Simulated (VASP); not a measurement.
# ZrSn3O8: relaxation of cell and atoms with PBE

ZrSn3O8:

```xyz
12
Lattice="3.2960 0.0000 0.0000 0.0000 6.5920 0.0000 0.0000 0.0000 4.7910" Properties=species:S:1:pos:R:3 pbc="T T T"
Sn    1.6480    1.6480    2.3955
Sn    0.0000    0.0000    0.0000
Sn    1.6480    4.9440    2.3955
O     1.6480    0.0000    1.4507
O     0.0000    1.6480    0.9448
O     0.0000    1.6480    3.3403
O     1.6480    0.0000    3.8462
O     1.6480    3.2960    1.4507
O     0.0000    4.9440    0.9448
O     0.0000    4.9440    3.3403
O     1.6480    3.2960    3.8462
Zr    0.0000    3.2960    0.0000
```

```yaml
Program: VASP 6.6.1
Task: relaxation of cell and atoms
Functional: PBE
Potentials_or_basis: VASP PAW PBE potentials, release 64 (Sn_d, O, Zr_sv)
Cutoff: 600 eV
k_mesh: 8 × 4 × 6
Occupations: fermi-dirac, width 0.02 eV
Spin: no spin polarisation
Dipole_correction: no
Further_INCAR_settings: ALGO = Normal; EDIFF = 1e-07; IBRION = 2; EDIFFG = -0.005; NSW = 80; ISIF = 3
```

| Property | Result |
| --- | --- |
| Relaxed volume | 11.86 Å³/atom |
| Relaxed cell | a = 3.551 Å, b = 7.332 Å, c = 5.464 Å, α = 90.00°, β = 90.00°, γ = 90.00° |
| Space group after relaxing (to 0.1 Å) | Pmm2 (No. 25) |
| Energy gained by relaxing | 776.9 meV/atom |
| Ionic steps | 32 |
| Pressure after relaxing | 0.0 GPa |
| Largest force after relaxing | 0.004 eV/Å |
| Band gap on the k mesh | 1.46 eV (least direct gap 1.51 eV) |

Forces on the atoms (eV/Å):
```
Sn   0.000 -0.003 -0.003
Sn   0.000  0.000 -0.004
Sn   0.000  0.003 -0.003
O    0.000  0.000  0.002
O    0.000  0.000  0.002
O    0.000  0.001 -0.001
O    0.000  0.000  0.000
O    0.000  0.000  0.002
O    0.000  0.000  0.002
O    0.000 -0.001 -0.001
O    0.000  0.000 -0.001
Zr   0.000  0.000  0.004
```

Step by step:
```tsv
step	energy change (eV)	largest force (eV/Å)	pressure (GPa)	volume (Å³)
1	0.0000	1.6455	109.02	104.10
2	5.3241	2.0801	-38.53	220.74
3	-8.8591	1.0566	-7.26	143.59
4	-8.9857	0.9217	-2.38	139.78
5	-9.0027	0.8467	0.42	137.83
6	-9.0003	0.8755	-0.66	138.57
7	-9.1001	0.5517	-0.82	139.28
8	-9.1390	0.7932	-0.76	140.06
9	-9.2148	0.6323	0.35	139.84
10	-9.2637	0.4839	2.33	139.51
11	-9.3089	0.2652	-0.18	141.87
12	-9.3095	0.2778	-0.50	142.19
13	-9.3170	0.0988	-0.13	142.13
14	-9.3170	0.0771	-0.16	142.14
15	-9.3182	0.0617	0.17	141.95
16	-9.3185	0.0601	0.41	141.81
17	-9.3194	0.0475	0.24	141.96
18	-9.3201	0.0632	-0.03	142.20
19	-9.3202	0.0797	-0.16	142.31
20	-9.3211	0.0419	-0.15	142.33
21	-9.3217	0.0994	-0.10	142.37
22	-9.3223	0.0443	0.05	142.28
23	-9.3223	0.0369	0.09	142.26
24	-9.3226	0.0201	-0.03	142.34
25	-9.3226	0.0266	-0.05	142.36
26	-9.3227	0.0137	-0.02	142.32
27	-9.3227	0.0120	0.01	142.30
28	-9.3227	0.0086	-0.01	142.30
29	-9.3228	0.0098	-0.02	142.30
30	-9.3228	0.0118	0.01	142.27
31	-9.3228	0.0119	0.01	142.27
32	-9.3228	0.0039	0.01	142.27
```

Final structure:
```
Sn O Zr
1.0
     3.55102    0.00000    0.00000
     0.00000    7.33244    0.00000
     0.00000    0.00000    5.46398
Sn O Zr
3 8 1
Cartesian
  1.7755 1.8437 2.6967
  0.0000 0.0000 0.0676
  1.7755 5.4887 2.6967
  1.7755 0.0000 1.7706
  0.0000 1.8244 0.9837
  0.0000 1.9015 3.7211
  1.7755 0.0000 4.4970
  1.7755 3.6662 1.7118
  0.0000 5.5080 0.9837
  0.0000 5.4309 3.7211
  1.7755 3.6662 4.4866
  0.0000 3.6662 5.4473
```

Levels at points of the mesh, in eV from the valence-band top:
```tsv
k point	band 47	band 48	band 49	band 50	band 51	band 52	band 53	band 54	band 55	band 56
(0.00, 0.00, 0.00)	-0.58	-0.57	-0.37	-0.23	-0.05	1.46	3.46	4.12	4.93	5.70
(0.50, 0.00, 0.00)	-0.51	-0.42	-0.38	-0.36	-0.07	4.14	4.53	4.72	5.42	6.18
(0.00, 0.50, 0.00)	-0.62	-0.55	-0.54	-0.43	-0.36	2.80	3.18	4.20	4.99	5.21
(0.50, 0.50, 0.00)	-0.75	-0.41	-0.38	-0.35	-0.35	3.99	4.49	4.56	5.13	6.37
(0.00, 0.00, 0.50)	-1.22	-1.07	-1.04	-0.19	0.00	3.17	3.63	4.43	4.87	5.08
(0.50, 0.00, 0.50)	-1.03	-0.73	-0.63	-0.41	-0.40	4.44	4.66	5.51	5.64	5.68
(0.00, 0.50, 0.50)	-0.89	-0.74	-0.49	-0.46	-0.26	3.61	3.86	3.99	5.04	5.09
(0.50, 0.50, 0.50)	-0.73	-0.66	-0.59	-0.58	-0.53	4.66	4.80	5.00	5.01	5.78
```

Run time: 46 min on 4 MPI ranks on Intel(R) Xeon(R) Platinum 8488C (Sapphire Rapids) (shared host), peak memory 0.5 GiB a rank.

Caveat: the volume moved by over 15 % at a fixed basis, so the end points are rough; spin-orbit coupling is left out, which moves the levels of the heavy elements. A k mesh can miss the band edges.
